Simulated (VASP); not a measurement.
# Ho3N (P4/mmm) in VASP: relaxation of cell and atoms with PBE

Aim: the relaxation of cell and atoms of Ho3N with PBE.

All numbers are computed with VASP 6.6.1; they aren't measurements. Logs are shortened: lines on timing, memory, paths and dates and some standing lists are left out, and cuts for length are marked.

### 1 The cell of the first run

Symmetry: P4/mmm, No. 123, tetragonal system. Conventional cell: a = 5.250 Å, b = 5.250 Å, c = 3.054 Å, α = 90.00°, β = 90.00°, γ = 90.00°. Ho (site symmetry mmm) has 4 Ho at 2.63 to 3.05 Å and 4 N at 3.04 Å within 3.5 Å. Within 3.5 Å of Ho (site symmetry 4/mmm) lie 6 Ho at 2.63 to 3.05 Å. Within 4.1 Å of N (site symmetry 4/mmm) lie 16 Ho at 3.04 to 4.01 Å and 2 N at 3.05 Å.

The cell was generated, and may not be a known phase.

### 2 Relaxation of cell and atoms, PBE

File INCAR:

```
SYSTEM = Ho3N
PREC = Accurate
ENCUT = 600
EDIFF = 1E-7
ISMEAR = 0
SIGMA = 0.2
LREAL = .FALSE.
LASPH = .TRUE.
NELM = 200
ALGO = Normal
ISIF = 3
LWAVE = .FALSE.
LCHARG = .FALSE.
GGA = PE
IBRION = 2
NSW = 36
EDIFFG = -0.08
GGA_COMPAT = .FALSE.
NELMIN = 4
LMAXMIX = 6
```

File KPOINTS:

```
regular mesh
0
G
  4 4 6
  0 0 0
```

File POSCAR:

```
Ho3N
1.0
    5.2501367000      0.0000000000      0.0000000000
    0.0000000000      5.2501367000      0.0000000000
    0.0000000000      0.0000000000      3.0543290700
Ho N
3 1
Direct
    0.0000000000      0.5000000000      0.5000000000
    0.5000000000      0.0000000000      0.5000000000
    0.0000000000      0.0000000000      0.5000000000
    0.5000000000      0.5000000000      0.0000000000
```

Potentials or basis: VASP PAW PBE potentials, release 64 (Ho_3, N), 4f in core.

The run is started by

```
$ cat potpaw_PBE.64/Ho_3/POTCAR potpaw_PBE.64/N/POTCAR > POTCAR
$ mpirun -np 1 vasp_std > vasp.out
```

OUTCAR:

```text
SYSTEM = Ho3N
   PREC = Accurate
   ENCUT = 600
   EDIFF = 1E-7
   ISMEAR = 0
   LREAL = .FALSE.
   LASPH = .TRUE.
   NELM = 200
   ISIF = 3
   GGA = PE
   IBRION = 2
   NSW = 36
   EDIFFG = -0.08
   NELMIN = 4

 ion  position               nearest neighbor table
   1  0.000  0.500  0.500-   3 2.63   3 2.63   2 3.71   2 3.71   2 3.71   2 3.71
   2  0.500  0.000  0.500-   3 2.63   3 2.63   1 3.71   1 3.71   1 3.71   1 3.71
   3  0.000  0.000  0.500-   1 2.63   2 2.63   1 2.63   2 2.63
   4  0.500  0.500  0.000-

  LATTYP: Found a simple tetragonal cell.
 ALAT       =     5.2501367000
 C/A-ratio  =     0.5817618177

  Lattice vectors:

 A1 = (   5.2501367000,   0.0000000000,   0.0000000000)
 A2 = (   0.0000000000,   5.2501367000,   0.0000000000)
 A3 = (   0.0000000000,   0.0000000000,   3.0543290700)

Analysis of symmetry for initial positions (statically):
=====================================================================
 Subroutine PRICEL returns:
 Original cell was already a primitive cell.

 Routine SETGRP: Setting up the symmetry group for a
 simple tetragonal supercell.

 Subroutine GETGRP returns: Found 16 space group operations
 (whereof 16 operations were pure point group operations)
 out of a pool of 16 trial point group operations.

The static configuration has the point symmetry D_4h.

Analysis of symmetry for dynamics (positions and initial velocities):
=====================================================================
 Subroutine PRICEL returns:
 Original cell was already a primitive cell.

 Routine SETGRP: Setting up the symmetry group for a
 simple tetragonal supercell.

 Subroutine GETGRP returns: Found 16 space group operations
 (whereof 16 operations were pure point group operations)
 out of a pool of 16 trial point group operations.

The dynamic configuration has the point symmetry D_4h.

 Subroutine INISYM returns: Found 16 space group operations
 (whereof 16 operations are pure point group operations),
 and found     1 'primitive' translations

----------------------------------------------------------------------------------------

                                     Primitive cell

  volume of cell :      84.1893

  direct lattice vectors                    reciprocal lattice vectors
     5.250136700  0.000000000  0.000000000     0.190471231  0.000000000  0.000000000
     0.000000000  5.250136700  0.000000000     0.000000000  0.190471231  0.000000000
     0.000000000  0.000000000  3.054329070     0.000000000  0.000000000  0.327404146

  length of vectors
     5.250136700  5.250136700  3.054329070     0.190471231  0.190471231  0.327404146

  position of ions in fractional coordinates (direct lattice)
     0.000000000  0.500000000  0.500000000
     0.500000000  0.000000000  0.500000000
     0.000000000  0.000000000  0.500000000
     0.500000000  0.500000000  0.000000000

  ion indices of the primitive-cell ions
   primitive index   ion index
                 1           1
                 2           2
                 3           3
                 4           4

----------------------------------------------------------------------------------------

 KPOINTS: regular mesh

Automatic generation of k-mesh.
 Grid dimensions read from file:
 generate k-points for:    4    4    6

 Generating k-lattice:

  Cartesian coordinates                     Fractional coordinates (reciprocal lattice)
     0.047617808  0.000000000  0.000000000     0.250000000  0.000000000  0.000000000
     0.000000000  0.047617808  0.000000000     0.000000000  0.250000000  0.000000000
     0.000000000  0.000000000  0.054567358     0.000000000  0.000000000  0.166666667

  Length of vectors
     0.047617808  0.047617808  0.054567358

  Shift w.r.t. Gamma in fractional coordinates (k-lattice)
     0.000000000  0.000000000  0.000000000

 Subroutine IBZKPT returns following result:
 ===========================================

 Found     24 irreducible k-points:

 Following reciprocal coordinates:
            Coordinates               Weight
  0.000000  0.000000  0.000000      1.000000
  0.250000  0.000000  0.000000      4.000000
  0.500000  0.000000  0.000000      2.000000
  0.250000  0.250000  0.000000      4.000000
  0.500000  0.250000  0.000000      4.000000
  0.500000  0.500000  0.000000      1.000000
[... 16 lines left out ...]
  0.500000  0.250000  0.500000      4.000000
  0.500000  0.500000  0.500000      1.000000
   k-points           NKPTS =     24   k-points in BZ     NKDIM =     24   number of bands    NBANDS=     20
   number of dos      NEDOS =    301   number of ions     NIONS =      4
   total plane-waves  NPLWV =  42336
   dimension x,y,z NGX =    42 NGY =   42 NGZ =   24
   dimension x,y,z NGXF=    84 NGYF=   84 NGZF=   48
   ions per type =               3   1
   NGX,Y,Z   is equivalent  to a cutoff of  13.30, 13.30, 13.06 a.u.
   NGXF,Y,Z  is equivalent  to a cutoff of  26.60, 26.60, 26.13 a.u.
 SYSTEM =  Ho3N
   PREC   = accura    normal or accurate (medium, high low for compatibility)
   ISTART =      0    job   : 0-new  1-cont  2-samecut
   ICHARG =      2    charge: 1-file 2-atom 10-const
   ISPIN  =      1    spin polarized calculation?
   LNONCOLLINEAR =      F non collinear calculations
   LSORBIT =      F    spin-orbit coupling
   LASPH  =      T    aspherical Exc in radial PAW
   ENCUT  =  600.0 eV  44.10 Ry    6.64 a.u.  10.49 10.49  6.10*2*pi/ulx,y,z
   NELM   =    200;   NELMIN=  4; NELMDL= -5     # of ELM steps
   EDIFF  = 0.1E-06   stopping-criterion for ELM
   LREAL  =      F    real-space projection
   EDIFFG = -.8E-01   stopping-criterion for IOM
   NSW    =     36    number of steps for IOM
   IBRION =      2    ionic relax: 0-MD 1-quasi-New 2-CG
   NFREE  =      1    steps in history (QN), initial steepest desc. (CG)
   ISIF   =      3    stress and relaxation
   ISYM   =      2    0-nonsym 1-usesym 2-fastsym
   POTIM  = 0.5000    time-step for ionic-motion
   TEBEG  =    0.0;   TEEND  =   0.0 temperature during run
   PSTRESS=    0.0 pullay stress
   NELECT =      32.0000    total number of electrons
   NUPDOWN=      -1.0000    fix difference up-down
   EMIN   =  10.00;   EMAX   =-10.00  energy-range for DOS
   EFERMI =   0.00;   METHOD = LEGACY
   ISMEAR =     0;   SIGMA  =   0.20  broadening in eV -4-tet -1-fermi 0-gaus
   EFERMI_NEDOS =   21; number of points for ismear=-14 and -15
   IALGO  =     38    algorithm
   IMIX   =      4    mixing-type and parameters
     AMIX     =   0.40;   BMIX     =  1.00
     AMIX_MAG =   1.60;   BMIX_MAG =  1.00
  volume/ion in A,a.u.               =      21.05       142.03
  Fermi-wavevector in a.u.,A,eV,Ry     =   1.185876  2.240980 19.133887  1.406301
  Thomas-Fermi vector in A             =   2.322060
   LORBIT       =      0    0 simple, 1 ext, 2 COOP (PROOUT), +10 PAW based schemes
   GGA     = PE    functional components
   LHFCALC =     F    Hartree Fock is set to
   AEXX    =    0.0000 exact exchange contribution
   IVDW    =     0    specifies the selected vdW correction
   LEPSILON=     F    determine dielectric tensor
   LRPA    =     F    only Hartree local field effects (RPA)
 conjugate gradient relaxation of ions
 non-spin polarized calculation
 Gauss-broadening in eV      SIGMA  =   0.20
  energy-cutoff  :      600.00
  volume of cell :       84.19
 maximum number of plane-waves:      2860
 NGX is ok and might be reduce to    42
   NGX = 21   NGY = 21   NGZ = 13

--------------------------------------- Ionic step        1  -------------------------------------------

 number of electron      32.0000003 magnetization

 Free energy of the ion-electron system (eV)
  ---------------------------------------------------
  ext. energy  EPLUGINS =         0.00000000
  ---------------------------------------------------
  free energy    TOTEN  =       -16.04055088 eV

  energy without entropy =      -15.95628743  energy(sigma->0) =      -15.99841916

------------------------ aborting loop because EDIFF is reached ----------------------------------------

  FORCE on cell =-STRESS in cart. coord.  units (eV):
  Direction    XX          YY          ZZ          XY          YZ          ZX
  --------------------------------------------------------------------------------------
  -------------------------------------------------------------------------------------
  Total        4.3352323      4.3352323      1.6562936      0.0000000      0.0000000      0.0000000
  in kB       82.5022722     82.5022722     31.5203372      0.0000000      0.0000000      0.0000000
  external PRESSURE =      65.5082939 kB  Pullay stress =       0.0000000 kB

 VOLUME and BASIS-vectors are now :
 -----------------------------------------------------------------------------
  energy-cutoff  :      600.00
  volume of cell :       84.19
      direct lattice vectors                 reciprocal lattice vectors
     5.250136700  0.000000000  0.000000000     0.190471231  0.000000000  0.000000000
     0.000000000  5.250136700  0.000000000     0.000000000  0.190471231  0.000000000
     0.000000000  0.000000000  3.054329070     0.000000000  0.000000000  0.327404146
[... 39 lines left out ...]
 POSITION                                       TOTAL-FORCE (eV/Angst)
 -----------------------------------------------------------------------------------
      0.00000      2.76232      1.55767        -0.000000     -0.000000      0.000000
      2.76232      0.00000      1.55767        -0.000000     -0.000000      0.000000
      0.00000      0.00000      1.55767        -0.000000     -0.000000      0.000000
      2.76232      2.76232      0.00000         0.000000      0.000000      0.000000
 -----------------------------------------------------------------------------------
    total drift:                                0.000000      0.000000      0.000000

  FREE ENERGIE OF THE ION-ELECTRON SYSTEM (eV)
  ---------------------------------------------------
  free  energy   TOTEN  =       -16.3021767549 eV

  energy  without entropy=      -16.1861260250  energy(sigma->0) =      -16.24415139

--------------------------------------- Ionic step        3  -------------------------------------------

 number of electron      31.9999997 magnetization

 E-fermi :   2.6864     XC(G=0): -10.0354

 val. band max:        2.6666394050   @ k =   0.2500   0.0000   0.3333
 cond. band min:       2.6884097731   @ k =   0.2500   0.0000   0.0000
 fundamental gap:      0.0217703681
 Fermi energy:         2.6864217658

 k-point     1 :       0.0000    0.0000    0.0000
  band No.  band energies     occupation
      1     -22.4679      2.00000
      2     -22.4679      2.00000
      3     -21.3294      2.00000
      4     -21.3294      2.00000
      5     -21.0258      2.00000
      6     -20.9721      2.00000
[... 12 lines left out ...]
     19       3.4232      0.00000
     20       4.7899      0.00000
[... 587 lines left out ...]
 POSITION                                       TOTAL-FORCE (eV/Angst)
 -----------------------------------------------------------------------------------
      0.00000      2.79341      1.56458        -0.000000     -0.000000      0.000000
      2.79341      0.00000      1.56458        -0.000000     -0.000000      0.000000
      0.00000      0.00000      1.56458        -0.000000     -0.000000      0.000000
      2.79341      2.79341      0.00000         0.000000      0.000000      0.000000
 -----------------------------------------------------------------------------------
    total drift:                                0.000000      0.000000      0.000000

  FREE ENERGIE OF THE ION-ELECTRON SYSTEM (eV)
  ---------------------------------------------------
  free  energy   TOTEN  =       -16.3102934639 eV

  energy  without entropy=      -16.1918504035  energy(sigma->0) =      -16.25107193

--------------------------------------- Ionic step        5  -------------------------------------------

 number of electron      31.9999997 magnetization

 Free energy of the ion-electron system (eV)
  ---------------------------------------------------
  ext. energy  EPLUGINS =         0.00000000
  ---------------------------------------------------
  free energy    TOTEN  =       -16.31173484 eV

  energy without entropy =      -16.19416194  energy(sigma->0) =      -16.25294839

 E-fermi :   2.7441     XC(G=0): -10.0835

 val. band max:        2.7390720733   @ k =   0.5000   0.2500   0.0000
 cond. band min:       2.7489640896   @ k =   0.5000   0.0000   0.1667
 fundamental gap:      0.0098920163
 Fermi energy:         2.7441338108

 k-point     1 :       0.0000    0.0000    0.0000
  band No.  band energies     occupation
      1     -22.4193      2.00000
      2     -22.4193      2.00000
      3     -21.2504      2.00000
      4     -21.2504      2.00000
      5     -20.9246      2.00000
      6     -20.8691      2.00000
[... 12 lines left out ...]
     19       3.5080      0.00000
     20       4.8729      0.00000
[... 549 lines left out ...]
 POSITION                                       TOTAL-FORCE (eV/Angst)
 -----------------------------------------------------------------------------------
      5.59404      2.79702      1.55632         0.000000      0.000000      0.000000
      2.79702      5.59404      1.55632        -0.000000     -0.000000      0.000000
      5.59404      5.59404      1.55632        -0.000000     -0.000000      0.000000
      2.79702      2.79702      0.00000         0.000000      0.000000      0.000000
 -----------------------------------------------------------------------------------
    total drift:                                0.000000     -0.000000     -0.000000

  FREE ENERGIE OF THE ION-ELECTRON SYSTEM (eV)
  ---------------------------------------------------
  free  energy   TOTEN  =       -16.3117348434 eV

  energy  without entropy=      -16.1941619401  energy(sigma->0) =      -16.25294839

 reached required accuracy - stopping structural energy minimisation
```

Wall time 2.3 min (1 thread of AMD EPYC 9R45 (Zen 5), shared host); peak memory 0.2 GiB.

What came out:

```yaml
Free_energy: -16.3117 eV
Relaxed_volume: 24.35 Å³/atom
Relaxed_cell: a = 5.594 Å, b = 5.594 Å, c = 3.113 Å, α = 90.00°, β = 90.00°, γ = 90.00°
Space_group_after_relaxing_to_0.1_Å: P4/mmm (No. 123)
Energy_gained_by_relaxing: 67.8 meV/atom
Ionic_steps: 5
Pressure_after_relaxing: 0.0 GPa
Band_gap_on_the_k_mesh: zero (bands 16 and 17 overlap by 1.30 eV)
```

The path:
```tsv
step	energy change (eV)	largest force (eV/Å)	pressure (GPa)	volume (Å³)
1	0.0000	0.0000	6.55	84.19
2	-0.2616	0.0000	0.79	95.09
3	-0.2690	0.0000	-0.43	98.48
4	-0.2697	0.0000	-0.15	97.67
5	-0.2712	0.0000	-0.02	97.40
```

Final structure:
```yaml
crystal:
  lattice:
    - [5.59404, 0.00000, 0.00000]
    - [0.00000, 5.59404, 0.00000]
    - [0.00000, 0.00000, 3.11264]
  atoms:
    - { symbol: Ho, position: [0.00000, 0.50000, 0.50000] }
    - { symbol: Ho, position: [0.50000, 0.00000, 0.50000] }
    - { symbol: Ho, position: [0.00000, 0.00000, 0.50000] }
    - { symbol: N, position: [0.50000, 0.50000, 0.00000] }
```

Caveat: the volume moved by over 15 % at a fixed basis, so the end points are rough; spin-orbit coupling is left out, which moves the levels of the heavy elements; the 4f electrons are frozen in the core, so they carry no moment and show no levels; the run has no spin polarisation.
